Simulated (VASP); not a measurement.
**Sb: single point with r2SCAN**

The system is Sb.

```
CELL_PARAMETERS angstrom
2.16915 1.25236 3.87805
-2.16915 1.25236 3.87805
0.00000 -2.50472 3.87805
ATOMIC_POSITIONS crystal
Sb 0.23134 0.23134 0.23134
Sb 0.76866 0.76866 0.76866
```

```
Program             : VASP 6.6.1
Task                : single point
Functional          : r2SCAN
Potentials or basis : VASP PAW PBE potentials, release 64 (Sb)
Cutoff              : 520 eV
k mesh              : 12 × 12 × 12
Occupations         : gaussian, width 0.05 eV
Spin                : no spin polarisation
```

```json
{
 "Pressure": "0.1 GPa",
 "Largest force": "0.050 eV/Å",
 "Band gap on the k mesh": "zero (bands 5 and 6 overlap by 0.14 eV)"
}
```

Forces in eV/Å, atoms in the order of the input:
```
Sb   0.000  0.000  0.050
Sb   0.000  0.000 -0.050
```

Stress tensor (GPa, compression positive):
```
0.16 0.00 0.00
0.00 0.16 0.00
0.00 0.00 0.00
```

Levels at points of the mesh, in eV from the Fermi level:
| k point | band 3 | band 4 | band 5 | band 6 | band 7 | band 8 |
| --- | --- | --- | --- | --- | --- | --- |
| (0.00, 0.00, 0.00) | -2.29 | -1.95 | -1.95 | 1.86 | 2.59 | 2.59 |
| (0.50, 0.00, 0.00) | -2.27 | -2.19 | -0.38 | -0.14 | 0.29 | 0.72 |
| (0.50, 0.50, 0.00) | -5.41 | -3.85 | -3.76 | 1.68 | 4.85 | 5.73 |
| (0.50, 0.50, 0.50) | -1.50 | -1.50 | -0.42 | 0.27 | 0.27 | 1.33 |

Wall time 11 min on 1 thread of AMD EPYC 7R13 Processor (Zen 3) (shared host), peak memory 0.26 GiB.

Caveat: the PAW data sets were made with another functional, which shifts forces and pressure a little; spin-orbit coupling is left out, which moves the levels of the heavy elements.
